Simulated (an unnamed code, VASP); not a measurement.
Sc2Cd in VASP and in the unnamed code

```
Sc Cd
1.0
     5.09474    0.00000    0.00000
    -2.54737    4.41218    0.00000
     0.00000    0.00000    2.95070
Sc Cd
2 1
Direct
  0.33333 0.66667 0.50000
  0.66667 0.33333 0.50000
  0.00000 0.00000 0.00000
```

Alike in both runs: task relaxation of cell and atoms; functional PBE; k mesh 12 × 12 × 16; occupations gaussian, width 0.1 eV; no spin polarisation.

|  | VASP | unnamed code |
| --- | --- | --- |
| version | VASP 6.6.1 | unnamed code |
| potentials or method | VASP PAW PBE potentials, release 64 (Sc_sv, Cd) | scalar-relativistic, plane waves, PAW |
| plane-wave cutoff (eV) | 600 | 420 |
| valence electrons in the cell | 34 | 42 |

VASP gave:

* gap on the k mesh at the Fermi level, each at its own relaxed structure (eV): none
* relaxed volume (Å³/atom): 22.24
* relaxed length of the cell vector where the two differ most in proportion (Å): 5.082

Q: What did the unnamed code give for the same quantities?

A: gap on the k mesh at the Fermi level, each at its own relaxed structure (eV): none; relaxed volume (Å³/atom): 22.19; relaxed length of the cell vector where the two differ most in proportion (Å): 5.077.

A gap of «none» marks a metal or a gap that the smearing closes. VASP's potentials hold 34 valence electrons a cell and the unnamed code's 42, so a difference there can come from the potentials and not from the codes.

How long it took:

- unnamed code: 74 s of wall time on 1 thread of an Arm Neoverse V1, started by `dft run input.yaml --threads 1 --pin off --max-ram 2560MiB --backend cpu --events-out ev --progress --plain --runs-dir out`.

Each time is that of a single run on a shared host, so it is rough. The unnamed code's time covers its whole relaxation, of 4 steps. The unnamed code was a development build. These times show the scale of the cost.
